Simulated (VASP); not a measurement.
# Si (a cell with a defect): single point with PBE

The system is Si (a cell with a defect).

```
Si
1.0
    10.86000    0.00000    0.00000
     0.00000   10.86000    0.00000
     0.00000    0.00000   10.86000
Si
63
Cartesian
  5.4250 -0.0214 -0.0120
  6.7817 1.3509 1.3557
  8.1434 2.7097 -0.0040
  9.5095 4.0786 1.3507
  8.1326 -0.0138 2.7271
  9.5010 1.3546 4.0749
  -0.0042 -0.0029 -0.0034
  1.3651 1.3631 1.3509
  2.7255 2.7387 -0.0097
  4.1011 4.1413 1.2883
  5.4275 5.5471 -0.1173
  6.7778 6.7812 1.3512
  8.1247 8.1387 -0.0121
  9.4971 9.4950 1.3560
  2.7194 -0.0031 2.7199
  4.0870 1.3474 4.0819
  5.4164 2.7375 2.6918
  6.7814 4.0737 4.0788
  8.1435 5.4329 2.7199
  9.4942 6.8005 4.0817
  5.3971 -0.0575 5.4872
  6.7728 1.3284 6.8031
  8.1325 2.7023 5.4432
  9.4970 4.0735 6.7945
  8.0888 -0.0576 8.1785
  9.4939 1.3474 9.4887
  0.0250 5.4393 -0.0098
  1.4282 6.8148 1.2877
  2.8335 8.1417 -0.1179
  4.0676 9.4913 1.3511
  0.0016 2.7152 2.7142
  1.3648 4.0789 4.0663
  2.7257 5.4393 2.6908
  4.0719 6.7857 4.0754
  5.4292 8.1429 2.7161
  6.7726 9.4866 4.1011
  -0.0113 -0.0138 5.4433
  1.3602 1.3507 6.7942
  2.7194 2.7097 5.4320
  4.0675 4.0783 6.7980
  5.4250 5.4416 5.4511
  6.6822 6.8113 6.8937
  8.0892 8.1110 5.4864
  9.4748 9.4863 6.8030
  2.7280 -0.0215 8.1508
  4.0720 1.3544 9.5039
  5.4292 2.7135 8.1465
  6.7775 4.0786 9.5083
  8.1248 5.4416 8.1508
  9.5006 6.7857 9.5040
  0.0244 8.1297 2.6915
  1.3600 9.4950 4.0788
  -0.0041 5.4330 5.4327
  1.3648 6.7813 6.7983
  2.7280 8.1387 5.4512
  4.0977 9.3951 6.8945
  0.0242 2.7375 8.1595
  1.4276 4.1413 9.4747
  2.8334 5.5469 8.1483
  4.4332 7.1473 9.1423
  6.6815 9.3954 9.4784
  -0.0003 8.1429 8.1466
  1.3645 9.4916 9.5082
```

| Property | Result |
| --- | --- |
| Program | VASP 6.6.1 |
| Task | single point |
| Functional | PBE |
| Potentials or basis | VASP PAW PBE potentials, release 64 (Si) |
| Cutoff | 520 eV |
| k mesh | 1 × 1 × 1 |
| Occupations | gaussian, width 0.02 eV |
| Spin | collinear spin |

```json
{
 "Largest force": "0.546 eV/Å",
 "Net moment": "3.00 μB per cell",
 "Site moments": "Si +0.02, +0.01, +0.00, +0.03, -0.00, +0.15, +0.11 (each value once) μB",
 "Valence electrons inside the program's atomic spheres": "Si 1.70, 1.69, 1.67, 1.68, 1.65, 1.58 (each value once)"
}
```

Forces on the atoms (eV/Å):
```
Si   0.034  0.022  0.026
Si   0.031 -0.014 -0.001
Si  -0.002 -0.006  0.034
Si   0.024 -0.019  0.019
Si   0.022  0.021  0.026
Si  -0.006 -0.005  0.005
Si  -0.006 -0.002  0.033
Si  -0.020  0.024  0.019
Si   0.014  0.000 -0.014
Si  -0.127 -0.076  0.076
Si  -0.004  0.077 -0.077
Si   0.059 -0.006  0.010
Si   0.023  0.034  0.026
Si  -0.015  0.032 -0.002
Si  -0.033 -0.001  0.005
Si  -0.054  0.022 -0.022
Si   0.113  0.008 -0.008
Si   0.032  0.001  0.014
Si  -0.002 -0.033  0.007
Si   0.020 -0.055 -0.022
Si   0.051  0.038 -0.038
Si  -0.001 -0.004  0.000
Si   0.022 -0.026 -0.021
Si  -0.015  0.002 -0.032
Si   0.038  0.038 -0.050
Si   0.021  0.023  0.054
Si  -0.001  0.015 -0.014
Si  -0.077 -0.127  0.076
Si   0.076 -0.004 -0.076
Si  -0.005  0.059  0.010
Si   0.013  0.008 -0.010
Si  -0.020 -0.019 -0.025
Si   0.014  0.015  0.001
Si   0.000  0.001  0.005
Si  -0.002 -0.005  0.013
Si   0.000  0.000  0.004
Si  -0.026  0.022 -0.022
Si   0.003 -0.016 -0.030
Si  -0.033 -0.006  0.002
Si  -0.005 -0.009 -0.059
Si   0.034 -0.025 -0.022
Si   0.057 -0.019 -0.058
Si   0.037  0.049 -0.037
Si  -0.004  0.000  0.000
Si  -0.026  0.022 -0.034
Si   0.000 -0.006 -0.001
Si  -0.002 -0.014  0.005
Si   0.058 -0.010  0.005
Si   0.023 -0.026 -0.033
Si  -0.007  0.001 -0.001
Si   0.008  0.113 -0.007
Si   0.003  0.030  0.016
Si  -0.006 -0.032  0.002
Si  -0.010 -0.006 -0.059
Si  -0.026  0.034 -0.022
Si  -0.021  0.056 -0.057
Si   0.008  0.008 -0.113
Si  -0.075 -0.076  0.127
Si   0.075  0.077  0.003
Si  -0.314 -0.317  0.315
Si   0.057  0.057  0.020
Si  -0.010 -0.004  0.003
Si  -0.010  0.059  0.006
```

Levels at points of the mesh, in eV from the Fermi level:
Spin up:
| k point | band 124 | band 125 | band 126 | band 127 | band 128 | band 129 | band 130 | band 131 | band 132 | band 133 |
| --- | --- | --- | --- | --- | --- | --- | --- | --- | --- | --- |
| (0.00, 0.00, 0.00) | -0.99 | -0.88 | -0.18 | -0.18 | -0.08 | 0.08 | 0.08 | 0.16 | 0.16 | 0.16 |
Spin down:
```
           k point  band 121  band 122  band 123  band 124  band 125  band 126  band 127  band 128  band 129  band 130
(0.00, 0.00, 0.00)     -1.60     -1.60     -0.85     -0.85     -0.80      0.09      0.09      0.12      0.12      0.12
```

Run time: 13 min on 1 thread of Intel(R) Xeon(R) Processor (Emerald Rapids), on a shared host, peak memory 1.4 GiB.

Caveat: the k points lie up to 0.58 Å⁻¹ apart; the cell carries a net charge on a neutralising background, which shifts energy and pressure; the cell is charged against a uniform background, so pressure and absolute levels hang on convention.
